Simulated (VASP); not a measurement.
# Ti (P6_3/mmc) in VASP: a series of runs

Aim: see how the results for Ti move with the level of theory and the settings. Levels: PBEsol+D3(BJ), PBEsol. Tasks: single point, elastic constants, vibrations by perturbation theory.

Everything below comes from runs of VASP 6.6.1. Logs are shortened: lines on timing, memory, paths and dates and some standing lists are left out, and cuts for length are marked.

### Step 1. The cell of the first run

It takes space group P6_3/mmc (No. 194, hexagonal). The conventional cell has a = 2.950 Å, b = 2.950 Å, c = 4.680 Å, α = 90.00°, β = 90.00°, γ = 120.00°. Ti (site symmetry -6m2) has 12 Ti at 2.89 to 2.95 Å within 3.8 Å.

### Step 2. Single point, PBEsol+D3(BJ)

File POSCAR:

```
Ti
1.0
    2.9500000000      0.0000000000      0.0000000000
   -1.4750000000      2.5547749412      0.0000000000
    0.0000000000      0.0000000000      4.6800000000
Ti
2
Direct
    0.6666666667      0.3333333333      0.7500000000
    0.3333333333      0.6666666667      0.2500000000
```

File INCAR.step1:

```
PREC = Accurate
ENCUT = 520
EDIFF = 1E-6
ISMEAR = 1
SIGMA = 0.1
LREAL = F
LASPH = T
NELM = 80
ALGO = Normal
ISIF = 2
LWAVE = F
LCHARG = T
LMAXMIX = 4
GGA = PS
IVDW = 12
NBANDS = 19
```

File KPOINTS.step1:

```
regular mesh
0
Gamma
  10 10 6
```

File INCAR.step2:

```
PREC = Accurate
ENCUT = 520
EDIFF = 1E-6
ISMEAR = -5
SIGMA = 0.1
LREAL = F
LASPH = T
NELM = 80
ALGO = Normal
ISIF = 2
LWAVE = F
LCHARG = F
LMAXMIX = 4
GGA = PS
IVDW = 12
LORBIT = 11
NEDOS = 2001
ICHARG = 11
```

File KPOINTS.step2:

```
regular mesh
0
Gamma
  15 15 9
```

Potentials or basis: VASP PAW PBE potentials, release 64 (Ti_sv).

Run with:

```bash
> cat potpaw_PBE.64/Ti_sv/POTCAR > POTCAR
> cp INCAR.step1 INCAR
> cp KPOINTS.step1 KPOINTS
> mpirun -np 1 vasp_std > vasp.out
> cp INCAR.step2 INCAR
> cp KPOINTS.step2 KPOINTS
> mpirun -np 1 vasp_std > vasp.out
```

OUTCAR:

```text
PREC = Accurate
   ENCUT = 520
   EDIFF = 1E-6
   ISMEAR = -5
   LREAL = F
   LASPH = T
   NELM = 80
   ISIF = 2
   GGA = PS
   IVDW = 12
   LORBIT = 11
   ICHARG = 11
 IVDW          = 12

 ion  position               nearest neighbor table
   1  0.667  0.333  0.750-   2 2.89   2 2.89   2 2.89   2 2.89   2 2.89   2 2.89
   2  0.333  0.667  0.250-   1 2.89   1 2.89   1 2.89   1 2.89   1 2.89   1 2.89

  LATTYP: Found a hexagonal cell.
 ALAT       =     2.9500000000
 C/A-ratio  =     1.5864406780

  Lattice vectors:

 A1 = (   2.9500000000,   0.0000000000,   0.0000000000)
 A2 = (  -1.4750000000,   2.5547749412,   0.0000000000)
 A3 = (   0.0000000000,   0.0000000000,   4.6800000000)

Analysis of symmetry for initial positions (statically):
=====================================================================
 Subroutine PRICEL returns:
 Original cell was already a primitive cell.

 Routine SETGRP: Setting up the symmetry group for a
 hexagonal supercell.

 Subroutine GETGRP returns: Found 24 space group operations
 (whereof 12 operations were pure point group operations)
 out of a pool of 24 trial point group operations.

The static configuration has the point symmetry D_3d.
 The point group associated with its full space group is D_6h.

Analysis of symmetry for dynamics (positions and initial velocities):
=====================================================================
 Subroutine PRICEL returns:
 Original cell was already a primitive cell.

 Routine SETGRP: Setting up the symmetry group for a
 hexagonal supercell.

 Subroutine GETGRP returns: Found 24 space group operations
 (whereof 12 operations were pure point group operations)
 out of a pool of 24 trial point group operations.

The dynamic configuration has the point symmetry D_3d.
 The point group associated with its full space group is D_6h.

 Subroutine INISYM returns: Found 24 space group operations
 (whereof 12 operations are pure point group operations),
 and found     1 'primitive' translations

----------------------------------------------------------------------------------------

                                     Primitive cell

  volume of cell :      35.2712

  direct lattice vectors                    reciprocal lattice vectors
     2.950000000  0.000000000  0.000000000     0.338983051  0.195711956  0.000000000
    -1.475000000  2.554774941  0.000000000     0.000000000  0.391423911  0.000000000
     0.000000000  0.000000000  4.680000000     0.000000000  0.000000000  0.213675214

  length of vectors
     2.950000000  2.950000000  4.680000000     0.391423911  0.391423911  0.213675214

  position of ions in fractional coordinates (direct lattice)
     0.666666667  0.333333333  0.750000000
     0.333333333  0.666666667  0.250000000

  ion indices of the primitive-cell ions
   primitive index   ion index
                 1           1
                 2           2

----------------------------------------------------------------------------------------

 KPOINTS: regular mesh

Automatic generation of k-mesh.
 Grid dimensions read from file:
 generate k-points for:   15   15    9

 Generating k-lattice:

  Cartesian coordinates                     Fractional coordinates (reciprocal lattice)
     0.022598870  0.013047464  0.000000000     0.066666667 -0.000000000  0.000000000
     0.000000000  0.026094927  0.000000000     0.000000000  0.066666667  0.000000000
     0.000000000  0.000000000  0.023741690     0.000000000  0.000000000  0.111111111

  Length of vectors
     0.026094927  0.026094927  0.023741690

  Shift w.r.t. Gamma in fractional coordinates (k-lattice)
     0.000000000  0.000000000  0.000000000

 TETIRR: Found   1950 inequivalent tetrahedra from    12150

 Subroutine IBZKPT returns following result:
 ===========================================

 Found    135 irreducible k-points:

 Following reciprocal coordinates:
            Coordinates               Weight
  0.000000  0.000000  0.000000      1.000000
  0.066667  0.000000  0.000000      6.000000
  0.133333  0.000000  0.000000      6.000000
  0.200000  0.000000  0.000000      6.000000
  0.266667  0.000000  0.000000      6.000000
  0.333333  0.000000  0.000000      6.000000
[... 16 lines left out ...]
  0.333333  0.200000  0.000000     12.000000
  0.400000  0.200000  0.000000      6.000000
 [... further k-points ...]
   k-points           NKPTS =    135   k-points in BZ     NKDIM =    135   number of bands    NBANDS=     16
   number of dos      NEDOS =   2001   number of ions     NIONS =      2
   total plane-waves  NPLWV =  20736
   dimension x,y,z NGX =    24 NGY =   24 NGZ =   36
   dimension x,y,z NGXF=    48 NGYF=   48 NGZF=   72
   ions per type =               2
   NGX,Y,Z   is equivalent  to a cutoff of  13.53, 13.53, 12.79 a.u.
   NGXF,Y,Z  is equivalent  to a cutoff of  27.05, 27.05, 25.58 a.u.
 SYSTEM =  unknown system
   PREC   = accura    normal or accurate (medium, high low for compatibility)
   ISTART =      0    job   : 0-new  1-cont  2-samecut
   ICHARG =     11    charge: 1-file 2-atom 10-const
   ISPIN  =      1    spin polarized calculation?
   LNONCOLLINEAR =      F non collinear calculations
   LSORBIT =      F    spin-orbit coupling
   LASPH  =      T    aspherical Exc in radial PAW
   ENCUT  =  520.0 eV  38.22 Ry    6.18 a.u.   5.49  5.49  8.70*2*pi/ulx,y,z
   NELM   =     80;   NELMIN=  2; NELMDL=  0     # of ELM steps
   EDIFF  = 0.1E-05   stopping-criterion for ELM
   LREAL  =      F    real-space projection
   EDIFFG = 0.1E-04   stopping-criterion for IOM
   NSW    =      0    number of steps for IOM
   IBRION =     -1    ionic relax: 0-MD 1-quasi-New 2-CG
   NFREE  =      0    steps in history (QN), initial steepest desc. (CG)
   ISIF   =      2    stress and relaxation
   ISYM   =      2    0-nonsym 1-usesym 2-fastsym
   POTIM  = 0.5000    time-step for ionic-motion
   TEBEG  =    0.0;   TEEND  =   0.0 temperature during run
   PSTRESS=    0.0 pullay stress
   NELECT =      24.0000    total number of electrons
   NUPDOWN=      -1.0000    fix difference up-down
   EMIN   =  10.00;   EMAX   =-10.00  energy-range for DOS
   EFERMI =   0.00;   METHOD = LEGACY
   ISMEAR =    -5;   SIGMA  =   0.10  broadening in eV -4-tet -1-fermi 0-gaus
   EFERMI_NEDOS =   21; number of points for ismear=-14 and -15
   IALGO  =     38    algorithm
   IMIX   =      4    mixing-type and parameters
     AMIX     =   0.40;   BMIX     =  1.00
     AMIX_MAG =   1.60;   BMIX_MAG =  1.00
  volume/ion in A,a.u.               =      17.64       119.01
  Fermi-wavevector in a.u.,A,eV,Ry     =   1.439920  2.721055 28.209912  2.073370
  Thomas-Fermi vector in A             =   2.558722
   LORBIT       =     11    0 simple, 1 ext, 2 COOP (PROOUT), +10 PAW based schemes
   GGA     = PS    functional components
   LHFCALC =     F    Hartree Fock is set to
   AEXX    =    0.0000 exact exchange contribution
   IVDW    =    12    specifies the selected vdW correction
   LEPSILON=     F    determine dielectric tensor
   LRPA    =     F    only Hartree local field effects (RPA)
 non-spin polarized calculation
 Fermi weights with tetrahedron method with Bloechl corrections
  energy-cutoff  :      520.00
  volume of cell :       35.27
 maximum number of plane-waves:       975
 NGX is ok and might be reduce to    24

 number of electron      24.0000002 magnetization

 Free energy of the ion-electron system (eV)
  ---------------------------------------------------
  ext. energy  EPLUGINS =         0.00000000
  ---------------------------------------------------
  free energy    TOTEN  =       -16.64272773 eV

  energy without entropy =      -16.64272773  energy(sigma->0) =      -16.64272773

 E-fermi :   8.0672     XC(G=0): -11.5629

 val. band max:        8.1118102650   @ k =   0.1333   0.0667   0.3333
 cond. band min:       8.0590572085   @ k =   0.0667   0.0667   0.4444
 fundamental gap:     -0.0527530564
 Fermi energy:         8.0672334118

 k-point     1 :       0.0000    0.0000    0.0000
  band No.  band energies     occupation
      1     -48.6108      2.00000
      2     -48.4805      2.00000
      3     -25.2868      2.00000
      4     -24.6616      2.00000
      5     -24.6616      2.00000
      6     -24.6053      2.00000
[... 8 lines left out ...]
     15       9.2981      0.00000
     16       9.2981      0.00000

 k-point     2 :       0.0667    0.0000    0.0000
  band No.  band energies     occupation
      1     -48.6066      2.00000
      2     -48.4788      2.00000
      3     -25.2774      2.00000
      4     -24.6810      2.00000
      5     -24.6681      2.00000
      6     -24.6093      2.00000
[... 8 lines left out ...]
     15       9.2373      0.00000
     16       9.3754      0.00000

 k-point     3 :       0.1333    0.0000    0.0000
  band No.  band energies     occupation
      1     -48.5946      2.00000
      2     -48.4741      2.00000
      3     -25.2500      2.00000
      4     -24.7361      2.00000
      5     -24.6861      2.00000
      6     -24.6416      2.00000
[... 8 lines left out ...]
     15       9.3712      0.00000
     16       9.3985      0.00000

 k-point     4 :       0.2000    0.0000    0.0000
  band No.  band energies     occupation
      1     -48.5763      2.00000
      2     -48.4678      2.00000
      3     -25.2072      2.00000
      4     -24.8179      2.00000
      5     -24.7229      2.00000
      6     -24.7117      2.00000
[... 8 lines left out ...]
     15       9.2208      0.00000
     16       9.5527      0.00000

 k-point     5 :       0.2667    0.0000    0.0000
  band No.  band energies     occupation
      1     -48.5543      2.00000
      2     -48.4614      2.00000
      3     -25.1530      2.00000
      4     -24.9127      2.00000
      5     -24.8135      2.00000
      6     -24.7402      2.00000
[... 8 lines left out ...]
     15       9.0282      0.00000
     16      10.0583      0.00000

 k-point     6 :       0.3333    0.0000    0.0000
  band No.  band energies     occupation
      1     -48.5317      2.00000
      2     -48.4567      2.00000
      3     -25.0933      2.00000
      4     -25.0038      2.00000
      5     -24.8977      2.00000
      6     -24.7667      2.00000
[... 8 lines left out ...]
     15       8.8550      0.00000
     16      10.5988      0.00000
[... 267 lines left out ...]
 k-point    21 :       0.2000    0.2000    0.0000
  band No.  band energies     occupation
      1     -48.5260      2.00000
      2     -48.4559      2.00000
      3     -25.0777      2.00000
      4     -24.9542      2.00000
      5     -24.9402      2.00000
      6     -24.7696      2.00000
[... 8 lines left out ...]
     15       9.0216      0.00000
     16      10.1320      0.00000

 k-point    22 :       0.2667    0.2000    0.0000
  band No.  band energies     occupation
      1     -48.5069      2.00000
      2     -48.4548      2.00000
      3     -25.0214      2.00000
      4     -25.0153      2.00000
      5     -24.9604      2.00000
      6     -24.8148      2.00000
[... 8 lines left out ...]
     15       9.0397      0.00000
     16      10.4274      0.00000

 k-point    23 :       0.3333    0.2000    0.0000
  band No.  band energies     occupation
      1     -48.4915      2.00000
      2     -48.4566      2.00000
      3     -25.0568      2.00000
      4     -24.9703      2.00000
      5     -24.9616      2.00000
      6     -24.8591      2.00000
[... 8 lines left out ...]
     15       9.2584      0.00000
     16      10.7879      0.00000

 k-point    24 :       0.4000    0.2000    0.0000
  band No.  band energies     occupation
      1     -48.4848      2.00000
      2     -48.4585      2.00000
      3     -25.0713      2.00000
      4     -24.9568      2.00000
      5     -24.9456      2.00000
      6     -24.8803      2.00000
[... 8 lines left out ...]
     15       9.3485      0.00000
     16      11.0359      0.00000

 [... further k-points ...]

------------------------ aborting loop because EDIFF is reached ----------------------------------------

 Edisp (eV)   -1.18115

 E8    (eV) :    -0.8265

  FORCE on cell =-STRESS in cart. coord.  units (eV):
  Direction    XX          YY          ZZ          XY          YZ          ZX
  --------------------------------------------------------------------------------------
  -------------------------------------------------------------------------------------
  Total      -2.44332    -2.44332    -2.45699     0.00000     0.00000     0.00000
  in kB    -110.98638  -110.98638  -111.60737     0.00000     0.00000     0.00000
  external pressure =     -111.19 kB  Pullay stress =        0.00 kB

 VOLUME and BASIS-vectors are now :
 -----------------------------------------------------------------------------
  energy-cutoff  :      520.00
  volume of cell :       35.27
      direct lattice vectors                 reciprocal lattice vectors
     2.950000000  0.000000000  0.000000000     0.338983051  0.195711956  0.000000000
    -1.475000000  2.554774941  0.000000000     0.000000000  0.391423911  0.000000000
     0.000000000  0.000000000  4.680000000     0.000000000  0.000000000  0.213675214

 POSITION                                       TOTAL-FORCE (eV/Angst)
 -----------------------------------------------------------------------------------
      1.47500      0.85159      3.51000        -0.000000      0.000000      0.000000
     -0.00000      1.70318      1.17000         0.000000     -0.000000      0.000000
 -----------------------------------------------------------------------------------
    total drift:                               -0.000000      0.000000     -0.000000

  FREE ENERGIE OF THE ION-ELECTRON SYSTEM (eV)
  ---------------------------------------------------
  free  energy   TOTEN  =       -17.8238783511 eV

  energy  without entropy=      -17.8238783511  energy(sigma->0) =      -17.82387835

 total charge

# of ion       s       p       d       tot
------------------------------------------
    1        2.248   6.118   1.870  10.236
    2        2.248   6.118   1.870  10.236
--------------------------------------------------
tot          4.496  12.237   3.740  20.473
```

It took 57 s on 1 thread of Intel Xeon Platinum 8259CL at 2.50GHz (Skylake/Cascade Lake), shared host; peak memory 0.2 GiB.

Results:

* Valence electrons inside the program's atomic spheres: Ti 10.24
* Dispersion energy per atom: -0.591 eV

Caveat: the PAW data sets were made with another functional, which shifts forces and pressure a little.

### Step 3. Elastic constants, PBEsol

File INCAR:

```
SYSTEM = Ti
PREC = Accurate
ENCUT = 600
EDIFF = 1E-8
ISMEAR = -1
SIGMA = 0.05
LREAL = .FALSE.
LASPH = .TRUE.
NELM = 80
ALGO = Fast
ISIF = 3
LWAVE = .FALSE.
LCHARG = .FALSE.
GGA = PS
IBRION = 6
NFREE = 2
POTIM = 0.015
NSW = 1
```

File KPOINTS:

```
Automatic mesh
0
G
  7 7 5
  0 0 0
```

POSCAR is that of step 2.

Potentials or basis: VASP PAW PBE potentials, release 64 (Ti_sv).

Run with:

```bash
> cat potpaw_PBE.64/Ti_sv/POTCAR > POTCAR
> mpirun -np 1 vasp_std > vasp.out
```

It took 40 min on 1 thread of Intel Xeon Platinum 8259CL at 2.50GHz (Skylake/Cascade Lake), shared host; peak memory 0.24 GiB.

It converged, with:

```yaml
Voigt_bulk_modulus: 97 GPa
Highest_phonon_frequency_at_Γ: 133 cm⁻¹
```

Phonon frequencies in cm⁻¹ (negative: imaginary):
```tsv
q point	frequencies
(0.000, 0.000, 0.000)	0 0 0 126 126 133
```

Elastic tensor in Voigt notation (GPa, in the Cartesian axes of the cell as first typed):
```
143  77  66   0   0   0
 77 143  66   0   0   0
 66  66 172   0   0   0
  0   0   0  37   0   0
  0   0   0   0  37   0
  0   0   0   0   0  33
```

Clamped-ion elastic tensor (GPa):
```
169  51  66   0   0   0
 51 169  66   0   0   0
 66  66 172   0   0   0
  0   0   0  37   0   0
  0   0   0   0  37   0
  0   0   0   0   0  59
```

Note on the elastic constants: the cell is under a tension of 5.7 GPa (a pressure of −5.7 GPa), the mean of the first three numbers on the first "in kB" line of OUTCAR. That line isn't among those quoted here. By the convention of its IBRION = 6 tables, VASP leaves the pressure out of the nine constants of the upper-left block (C11, C12, …, C33). The slopes of stress against strain, which give the moduli and decide stability, include it. So 5.7 GPa was taken from those nine, and the others, such as C44, are unchanged. That makes C11 143 GPa in place of 149, and the Voigt bulk modulus 97 GPa in place of 103.

Caveat: the cell is under stress, which shifts elastic constants; the PAW data sets were made with another functional, which shifts forces and pressure a little.

(Continued in part 2 of 2.)
